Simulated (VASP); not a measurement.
# Zr12H (a cell with a defect) in VASP: single point with PBEsol

Aim: the single point of Zr12H (a cell with a defect) with PBEsol.

Program: VASP 6.6.1. These are calculated values, not measurements. Logs are shortened: lines on timing, memory, paths and dates and some standing lists are left out, and cuts for length are marked.

**1. The cell of the first run**

The cell holds a defect, 13 atoms: a = 6.460 Å, b = 9.690 Å, c = 5.145 Å, α = 90.00°, β = 90.00°, γ = 120.00°.

**2. Single point, PBEsol**

File INCAR:

```
PREC = Accurate
ENCUT = 520
EDIFF = 1E-6
ISMEAR = -1
SIGMA = 0.1
LREAL = False
LASPH = True
NELM = 80
ALGO = Normal
ISIF = 2
LWAVE = False
LCHARG = False
GGA = PS
NBANDS = 84
```

File KPOINTS:

```
Automatic mesh
0
Gamma
  4 3 4
```

File POSCAR:

```
Zr12H
1.0
    6.4600000000      0.0000000000      0.0000000000
   -4.8450000000      8.3917860000      0.0000000000
    0.0000000000      0.0000000000      5.1453900000
Zr H
12 1
Direct
    0.0024816440      0.0015119547     -0.0004617726
    0.1652827376      0.2210236295      0.4995780689
    0.0010596434      0.3320427856     -0.0004316485
    0.1605842147      0.5476955680      0.4995936168
   -0.0072144896      0.6624861501     -0.0003090145
    0.1603477645      0.8922597645      0.4995446409
    0.5061522243      0.0069154528     -0.0004345638
    0.6676274657      0.2242048355      0.4995582453
    0.4984771402      0.3322762282     -0.0004133797
    0.6631850219      0.5524116082      0.4996354018
    0.5027633261      0.6640408847     -0.0003476899
    0.6784947745      0.8929548489      0.4995300648
    0.3341710710      0.7797991989     -0.0006248312
```

Potentials or basis: VASP PAW PBE potentials, release 64 (Zr_sv, H).

Command:

```sh
cat potpaw_PBE.64/Zr_sv/POTCAR potpaw_PBE.64/H/POTCAR > POTCAR
mpirun -np 1 vasp_std > vasp.out
```

OUTCAR:

```text
PREC = Accurate
   ENCUT = 520
   EDIFF = 1E-6
   ISMEAR = -1
   LREAL = False
   LASPH = True
   NELM = 80
   ISIF = 2
   GGA = PS

 ion  position               nearest neighbor table
   1  0.002  0.002  1.000-   6 3.14   6 3.14  12 3.15  12 3.15   2 3.16   2 3.16   9 3.20   3 3.21
                             7 3.23   7 3.23  11 3.25   5 3.25
   2  0.165  0.221  0.500-  12 3.16   1 3.16   1 3.16   3 3.17   3 3.17   6 3.17   9 3.18   9 3.18
                             4 3.18  10 3.21   8 3.23   8 3.23
   3  0.001  0.332  1.000-   4 3.15   4 3.15   2 3.17   2 3.17   7 3.17   8 3.18   8 3.18   1 3.21
                             9 3.21   5 3.23  11 3.23   9 3.25
   4  0.161  0.548  0.500-   3 3.15   3 3.15   8 3.16   2 3.18   5 3.20   5 3.20  11 3.21  11 3.21
                            10 3.22  10 3.24   6 3.34  12 3.35
   5  0.993  0.662  1.000-  13 1.91  10 3.17  10 3.17  11 3.17   9 3.20   4 3.20   4 3.20   6 3.21
                             6 3.22   3 3.23   1 3.25  11 3.29   7 3.33
   6  0.160  0.892  0.500-  12 3.12   1 3.14   1 3.14   2 3.17   5 3.21   5 3.22   7 3.22   7 3.22
                             8 3.25  10 3.25   4 3.34  12 3.34
   7  0.506  0.007  1.000-  13 1.91   8 3.15   8 3.15   3 3.17   9 3.18  12 3.21  12 3.21   6 3.22
                             6 3.22   1 3.23   1 3.23  11 3.31   5 3.33
   8  0.668  0.224  0.500-   7 3.15   7 3.15   4 3.16   9 3.17   9 3.17   3 3.18   3 3.18  10 3.19
                             2 3.23   2 3.23  12 3.25   6 3.25
   9  0.498  0.332  1.000-  10 3.17  10 3.17   8 3.17   8 3.17   2 3.18   2 3.18   7 3.18   5 3.20
                            11 3.20   1 3.20   3 3.21   3 3.25
  10  0.663  0.552  0.500-  11 3.16  11 3.16   5 3.17   5 3.17   9 3.17   9 3.17   8 3.19   2 3.21
                             4 3.22   4 3.24  12 3.25   6 3.25
  11  0.503  0.664  1.000-  13 1.91  10 3.16  10 3.16   5 3.17   9 3.20   4 3.21   4 3.21  12 3.21
                            12 3.21   3 3.23   1 3.25   5 3.29   7 3.31
  12  0.678  0.893  0.500-   6 3.12   1 3.15   1 3.15   2 3.16   7 3.21  11 3.21   7 3.21  11 3.21
                             8 3.25  10 3.25   6 3.34   4 3.35
  13  0.334  0.780  0.999-   7 1.91   5 1.91  11 1.91

  LATTYP: Found a simple monoclinic cell.
 ALAT       =     6.4600000000
 B/A-ratio  =     0.7965000000
 C/A-ratio  =     1.3228756308
 COS(beta)  =    -0.1889822400

  Lattice vectors:

 A1 = (   6.4600000000,   0.0000000000,   0.0000000000)
 A2 = (   0.0000000000,   0.0000000000,   5.1453900000)
 A3 = (  -1.6150000000,  -8.3917860000,   0.0000000000)

Analysis of symmetry for initial positions (statically):
=====================================================================
 Subroutine PRICEL returns:
 Original cell was already a primitive cell.

 Routine SETGRP: Setting up the symmetry group for a
 simple monoclinic supercell.

 Subroutine GETGRP returns: Found  1 space group operations
 (whereof  1 operations were pure point group operations)
 out of a pool of  4 trial point group operations.

The static configuration has the point symmetry C_1 .

Analysis of symmetry for dynamics (positions and initial velocities):
=====================================================================
 Subroutine PRICEL returns:
 Original cell was already a primitive cell.

 Routine SETGRP: Setting up the symmetry group for a
 simple monoclinic supercell.

 Subroutine GETGRP returns: Found  1 space group operations
 (whereof  1 operations were pure point group operations)
 out of a pool of  4 trial point group operations.

The dynamic configuration has the point symmetry C_1 .

 Subroutine INISYM returns: Found  1 space group operations
 (whereof  1 operations are pure point group operations),
 and found     1 'primitive' translations

----------------------------------------------------------------------------------------

                                     Primitive cell

  volume of cell :     278.9364

  direct lattice vectors                    reciprocal lattice vectors
     6.460000000  0.000000000  0.000000000     0.154798762  0.089373108  0.000000000
    -4.845000000  8.391786000  0.000000000     0.000000000  0.119164145  0.000000000
     0.000000000  0.000000000  5.145390000     0.000000000  0.000000000  0.194348728

  length of vectors
     6.460000000  9.689999859  5.145390000     0.178746214  0.119164145  0.194348728

  position of ions in fractional coordinates (direct lattice)
     0.002481644  0.001511955  0.999538227
     0.165282738  0.221023630  0.499578069
     0.001059643  0.332042786  0.999568352
     0.160584215  0.547695568  0.499593617
     0.992785510  0.662486150  0.999690986
     0.160347765  0.892259764  0.499544641
     0.506152224  0.006915453  0.999565436
     0.667627466  0.224204835  0.499558245
     0.498477140  0.332276228  0.999586620
     0.663185022  0.552411608  0.499635402
     0.502763326  0.664040885  0.999652310
     0.678494775  0.892954849  0.499530065
     0.334171071  0.779799199  0.999375169

  ion indices of the primitive-cell ions
   primitive index   ion index
                 1           1
                 2           2
                 3           3
                 4           4
                 5           5
                 6           6
                 7           7
                 8           8
                 9           9
                10          10
                11          11
                12          12
                13          13

----------------------------------------------------------------------------------------

 KPOINTS: Automatic mesh

Automatic generation of k-mesh.
 Grid dimensions read from file:
 generate k-points for:    4    3    4

 Generating k-lattice:

  Cartesian coordinates                     Fractional coordinates (reciprocal lattice)
     0.038699690  0.022343277  0.000000000     0.250000000  0.000000000  0.000000000
     0.000000000  0.039721382  0.000000000     0.000000000  0.333333333  0.000000000
     0.000000000  0.000000000  0.048587182     0.000000000  0.000000000  0.250000000

  Length of vectors
     0.044686554  0.039721382  0.048587182

  Shift w.r.t. Gamma in fractional coordinates (k-lattice)
     0.000000000  0.000000000  0.000000000

 Subroutine IBZKPT returns following result:
 ===========================================

 Found     26 irreducible k-points:

 Following reciprocal coordinates:
            Coordinates               Weight
  0.000000  0.000000  0.000000      1.000000
  0.250000 -0.000000  0.000000      2.000000
  0.500000 -0.000000  0.000000      1.000000
  0.000000  0.333333  0.000000      2.000000
  0.250000  0.333333  0.000000      2.000000
  0.500000  0.333333  0.000000      2.000000
[... 16 lines left out ...]
  0.000000  0.333333  0.500000      2.000000
  0.250000  0.333333  0.500000      2.000000
 [... further k-points ...]
   k-points           NKPTS =     26   k-points in BZ     NKDIM =     26   number of bands    NBANDS=     84
   number of dos      NEDOS =    301   number of ions     NIONS =     13
   total plane-waves  NPLWV = 138240
   dimension x,y,z NGX =    48 NGY =   72 NGZ =   40
   dimension x,y,z NGXF=    96 NGYF=  144 NGZF=   80
   ions per type =              12   1
   NGX,Y,Z   is equivalent  to a cutoff of  12.35, 12.35, 12.92 a.u.
   NGXF,Y,Z  is equivalent  to a cutoff of  24.71, 24.71, 25.85 a.u.
 SYSTEM =  unknown system
   PREC   = accura    normal or accurate (medium, high low for compatibility)
   ISTART =      0    job   : 0-new  1-cont  2-samecut
   ICHARG =      2    charge: 1-file 2-atom 10-const
   ISPIN  =      1    spin polarized calculation?
   LNONCOLLINEAR =      F non collinear calculations
   LSORBIT =      F    spin-orbit coupling
   LASPH  =      T    aspherical Exc in radial PAW
   ENCUT  =  520.0 eV  38.22 Ry    6.18 a.u.  12.01 18.02  9.57*2*pi/ulx,y,z
   NELM   =     80;   NELMIN=  2; NELMDL= -5     # of ELM steps
   EDIFF  = 0.1E-05   stopping-criterion for ELM
   LREAL  =      F    real-space projection
   EDIFFG = 0.1E-04   stopping-criterion for IOM
   NSW    =      0    number of steps for IOM
   IBRION =     -1    ionic relax: 0-MD 1-quasi-New 2-CG
   NFREE  =      0    steps in history (QN), initial steepest desc. (CG)
   ISIF   =      2    stress and relaxation
   ISYM   =      2    0-nonsym 1-usesym 2-fastsym
   POTIM  = 0.5000    time-step for ionic-motion
   TEBEG  =    0.0;   TEEND  =   0.0 temperature during run
   PSTRESS=    0.0 pullay stress
   NELECT =     145.0000    total number of electrons
   NUPDOWN=      -1.0000    fix difference up-down
   EMIN   =  10.00;   EMAX   =-10.00  energy-range for DOS
   EFERMI =   0.00;   METHOD = LEGACY
   ISMEAR =    -1;   SIGMA  =   0.10  broadening in eV -4-tet -1-fermi 0-gaus
   EFERMI_NEDOS =   21; number of points for ismear=-14 and -15
   IALGO  =     38    algorithm
   IMIX   =      4    mixing-type and parameters
     AMIX     =   0.40;   BMIX     =  1.00
     AMIX_MAG =   1.60;   BMIX_MAG =  1.00
  volume/ion in A,a.u.               =      21.46       144.80
  Fermi-wavevector in a.u.,A,eV,Ry     =   1.316323  2.487490 23.574895  1.732706
  Thomas-Fermi vector in A             =   2.446443
   LORBIT       =      0    0 simple, 1 ext, 2 COOP (PROOUT), +10 PAW based schemes
   GGA     = PS    functional components
   LHFCALC =     F    Hartree Fock is set to
   AEXX    =    0.0000 exact exchange contribution
   IVDW    =     0    specifies the selected vdW correction
   LEPSILON=     F    determine dielectric tensor
   LRPA    =     F    only Hartree local field effects (RPA)
 non-spin polarized calculation
  energy-cutoff  :      520.00
  volume of cell :      278.94
 maximum number of plane-waves:      7534
   NGX = 25   NGY = 37   NGZ = 19

 number of electron     144.9999999 magnetization

 Free energy of the ion-electron system (eV)
  ---------------------------------------------------
  ext. energy  EPLUGINS =         0.00000000
  ---------------------------------------------------
  free energy    TOTEN  =      -112.51824470 eV

  energy without entropy =     -112.10715868  energy(sigma->0) =     -112.31270169

 E-fermi :   8.8849     XC(G=0): -11.2466

 val. band max:        8.8804438844   @ k =  -0.2500   0.3333   0.0000
 cond. band min:       8.8853832199   @ k =   0.2500   0.3333   0.2500
 fundamental gap:      0.0049393355
 Fermi energy:         8.8848526463

 k-point     1 :       0.0000    0.0000    0.0000
  band No.  band energies     occupation
      1     -39.8019      2.00000
      2     -39.7295      2.00000
      3     -39.7034      2.00000
      4     -39.6851      2.00000
      5     -39.6390      2.00000
      6     -39.6315      2.00000
[... 76 lines left out ...]
     83       9.9051      0.00007
     84       9.9935      0.00003

 k-point     2 :       0.2500   -0.0000    0.0000
  band No.  band energies     occupation
      1     -39.7871      2.00000
      2     -39.7332      2.00000
      3     -39.7143      2.00000
      4     -39.6808      2.00000
      5     -39.6527      2.00000
      6     -39.6247      2.00000
[... 1903 lines left out ...]
     83      10.0647      0.00002
     84      10.2254      0.00000

 k-point    24 :       0.2500    0.3333    0.5000
  band No.  band energies     occupation
      1     -39.7480      2.00000
      2     -39.7153      2.00000
      3     -39.7042      2.00000
      4     -39.6582      2.00000
      5     -39.6492      2.00000
      6     -39.6384      2.00000
[... 76 lines left out ...]
     83       9.8357      0.00015
     84       9.9191      0.00006

 [... further k-points ...]

------------------------ aborting loop because EDIFF is reached ----------------------------------------

  FORCE on cell =-STRESS in cart. coord.  units (eV):
  Direction    XX          YY          ZZ          XY          YZ          ZX
  --------------------------------------------------------------------------------------
  -------------------------------------------------------------------------------------
  Total       -3.1625573     -2.5455815     -1.3843255      0.0322757     -0.0026044     -0.0007774
  in kB      -18.1653500    -14.6215148     -7.9513995      0.1853880     -0.0149596     -0.0044651
  external PRESSURE =     -13.5794214 kB  Pullay stress =       0.0000000 kB

 VOLUME and BASIS-vectors are now :
 -----------------------------------------------------------------------------
  energy-cutoff  :      520.00
  volume of cell :      278.94
      direct lattice vectors                 reciprocal lattice vectors
     6.460000000  0.000000000  0.000000000     0.154798762  0.089373108  0.000000000
    -4.845000000  8.391786000  0.000000000     0.000000000  0.119164145  0.000000000
     0.000000000  0.000000000  5.145390000     0.000000000  0.000000000  0.194348728

 POSITION                                       TOTAL-FORCE (eV/Angst)
 -----------------------------------------------------------------------------------
      0.00871      0.01269      5.14301        -0.016327      0.021122      0.000434
     -0.00313      1.85478      2.57052        -0.006575     -0.017261     -0.000737
     -1.60190      2.78643      5.14317        -0.003746      0.013448      0.000322
     -1.61621      4.59614      2.57060        -0.012408     -0.018180      0.000678
      3.20365      5.55944      5.14380         0.023732      0.013814     -0.001269
     -3.28715      7.48765      2.57035        -0.007339     -0.000952      0.000552
      3.23624      0.05803      5.14315         0.005785     -0.012831     -0.000152
      3.22660      1.88148      2.57042         0.014366      0.012987      0.000142
      1.61028      2.78839      5.14326         0.004672      0.006967      0.000556
      1.60774      4.63572      2.57082         0.005423     -0.002696      0.001002
      0.03057      5.57249      5.14360        -0.023287      0.004113     -0.000713
      0.05671      7.49349      2.57028         0.000067      0.014713      0.000484
     -1.61938      6.54391      5.14217         0.015637     -0.035244     -0.001300
 -----------------------------------------------------------------------------------
    total drift:                               -0.000022      0.000042      0.000002

  FREE ENERGIE OF THE ION-ELECTRON SYSTEM (eV)
  ---------------------------------------------------
  free  energy   TOTEN  =      -112.5182446964 eV

  energy  without entropy=     -112.1071586819  energy(sigma->0) =     -112.31270169
```

Run time: 17 min. Hardware: 1 thread of Intel Xeon 8481C, shared host; peak memory 0.61 GiB.

What came out:

* Free energy: -112.5182 eV
* Pressure: -1.4 GPa
* Largest force: 0.039 eV/Å
* Band gap on the k mesh: zero (an odd number of electrons rules out a gap without spin polarisation)

Forces on the atoms (eV/Å):
```
Zr  -0.016  0.021  0.000
Zr  -0.007 -0.017 -0.001
Zr  -0.004  0.013  0.000
Zr  -0.012 -0.018  0.001
Zr   0.024  0.014 -0.001
Zr  -0.007 -0.001  0.001
Zr   0.006 -0.013  0.000
Zr   0.014  0.013  0.000
Zr   0.005  0.007  0.001
Zr   0.005 -0.003  0.001
Zr  -0.023  0.004 -0.001
Zr   0.000  0.015  0.000
H    0.016 -0.035 -0.001
```

Caveat: the PAW data sets were made with another functional, which shifts forces and pressure a little.
